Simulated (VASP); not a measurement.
Write the native input for VASP 6.6.1 that does the following.

- Task: single point
- Functional: PBE
- Potentials or basis: VASP PAW PBE potentials, release 64 (Si, Co)
- Cutoff: 520 eV
- k mesh: 12 × 12 × 1
- Occupations: methfessel-paxton, width 0.1 eV
- Spin: no spin polarisation
- Dipole correction: yes
- Further INCAR settings: ALGO = Normal; EDIFF = 1e-06; NBANDS = 26; NELMDL = -8

The structure of CoSi2 lies in POSCAR:

```
CoSi2
1.0
    3.9524619085      0.0000000000      0.0000000000
   -1.9762309542      3.4229324203      0.0000000000
    0.0000000000      0.0000000000     29.3592692230
Si Co
4 2
Direct
    0.3333333333      0.6666666667      0.6392864096
    0.6666666667      0.3333333333      0.6823283807
    1.0000000000      0.0000000000      0.7368315187
    0.3333333333      0.6666666667      0.7798728916
    1.0000000000      0.0000000000      0.6585893020
    0.6666666667      0.3333333333      0.7605409124
```

The input as run:

INCAR

```
ALGO = Normal
DIPOL = 0.5 0.5 0.710
EDIFF = 1E-6
ENCUT = 520
GGA = PE
GGA_COMPAT = F
IDIPOL = 3
ISIF = 2
ISMEAR = 1
LASPH = T
LCHARG = F
LDIPOL = T
LREAL = F
LWAVE = F
NBANDS = 26
NELM = 120
NELMDL = -8
PREC = Accurate
SIGMA = 0.1
```

KPOINTS

```
k-points
0
Gamma
  12 12 1
```

Potentials or basis: VASP PAW PBE potentials, release 64 (Si, Co).

Run with:

```console
$ cat potpaw_PBE.64/Si/POTCAR potpaw_PBE.64/Co/POTCAR > POTCAR
$ mpirun -np 1 vasp_std > vasp.out
```

It gave:

```json
{
 "Largest force": "0.032 eV/Å",
 "Band gap on the k mesh": "zero (bands 17 and 18 overlap by 1.87 eV)"
}
```

Wall time 13 min on 1 thread of Intel(R) Xeon(R) Processor (Emerald Rapids), on a shared host, peak memory 0.54 GiB.
